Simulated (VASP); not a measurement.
A run of VASP 6.6.1 is set up as follows.

INCAR

```
SYSTEM = LiTaO3
  PREC = Accurate
  ENCUT = 750
  EDIFF = 1E-6
  ISMEAR = 0
  SIGMA = 0.01
  LREAL = .False.
  LASPH = .True.
  NELM = 120
  ALGO = Normal
  ISIF = 2
  LWAVE = .False.
  LCHARG = .False.
  GGA = CA
  NBANDS = 43
  GGA_COMPAT = .False.
```

Contents of KPOINTS:

```
regular mesh
0
Gamma
  6 6 6
  0 0 0
```

File POSCAR:

```
LiTaO3
1.0
    2.5694762746      1.4834878171      4.5882932872
   -2.5694762746      1.4834878171      4.5882932872
    0.0000000000     -2.9669756393      4.5882932856
Li Ta O
2 2 6
Direct
    0.7379557511      0.7379557511      0.7379557511
    0.2379557511      0.2379557511      0.2379557511
    1.0012222293      1.0012222293      1.0012222293
    0.5012222293      0.5012222293      0.5012222293
    0.2607674843      0.6316956101      0.8772589252
    0.6316956101      0.8772589252      0.2607674843
    0.8772589252      0.2607674843      0.6316956101
    0.3772589252      0.1316956101      0.7607674843
    0.7607674843      0.3772589252      0.1316956101
    0.1316956101      0.7607674843      0.3772589252
```

Potentials or basis: VASP PAW LDA potentials, release 64 (Li_sv, Ta_pv, O).

Launch:

```sh
$ cat potpaw_LDA.64/Li_sv/POTCAR potpaw_LDA.64/Ta_pv/POTCAR potpaw_LDA.64/O/POTCAR > POTCAR
$ mpirun -np 1 vasp_std > vasp.out
```

What does it give for the pressure?

-3.3 GPa.

What does it give for the band gap on the k mesh?

3.30 eV (least direct gap 3.40 eV).

Predict the largest force.

0.127 eV/Å.

Forces on the atoms (eV/Å):
```
Li   0.000  0.000 -0.127
Li   0.000  0.000 -0.127
Ta   0.000  0.000 -0.066
Ta   0.000  0.000 -0.066
O   -0.010  0.002  0.064
O    0.007  0.008  0.064
O    0.004 -0.010  0.064
O   -0.007  0.008  0.064
O   -0.004 -0.010  0.064
O    0.010  0.002  0.064
```

Caveat: the cell differs from its parent crystal (atoms moved along the polar distortion); the cell stands under tension; spin-orbit coupling is left out, which moves the levels of the heavy elements. A k mesh can miss the band edges.

Time and hardware: the LDA single point behind this (10 atoms in its input) took 9.1 min on one MPI rank of AMD EPYC 9755. The host was shared with other jobs, which can slow a run.
